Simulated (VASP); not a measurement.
**Au: single point with PBEsol**

The system is Au, a slab with vacuum.

```xyz
5
Lattice="2.8875 0.0000 0.0000 -1.4438 2.5007 0.0000 0.0000 0.0000 25.4305" Properties=species:S:1:pos:R:3 pbc="T T T"
Au    2.1656    0.4168    8.0000
Au   -0.7219    2.0839   10.3576
Au    0.7219    1.2503   12.7152
Au    2.1656    0.4168   15.0729
Au   -0.7219    2.0839   17.4305
```

```
Program                 : VASP 6.6.1
Task                    : single point
Functional              : PBEsol
Potentials or basis     : VASP PAW PBE potentials, release 64 (Au)
Cutoff                  : 520 eV
k mesh                  : 14 × 14 × 1
Occupations             : fermi-dirac, width 0.1 eV
Spin                    : no spin polarisation
Dipole correction       : yes
k mesh for the DOS      : 21 × 21 × 1
Occupations for the DOS : tetrahedron
Further INCAR settings  : ALGO = Normal; EDIFF = 1e-06; NBANDS = 36
```

```
Valence electrons inside the program's atomic spheres : Au 9.58, 9.64, 9.63 (each value once)
```

Levels at points of the mesh, in eV from the Fermi level:
```
           k point  band 25  band 26  band 27  band 28  band 29  band 30  band 31  band 32
(0.00, 0.00, 0.00)    -2.64    -2.18    -2.18    -1.95    -1.95    -0.95    -0.01     4.49
```

Run time: 5.4 min on 1 thread of Intel(R) Xeon(R) Platinum 8259CL CPU @ 2.50GHz (Skylake/Cascade Lake) (shared host), peak memory 0.43 GiB.

Caveat: spin-orbit coupling is left out, which moves the levels of the heavy elements.
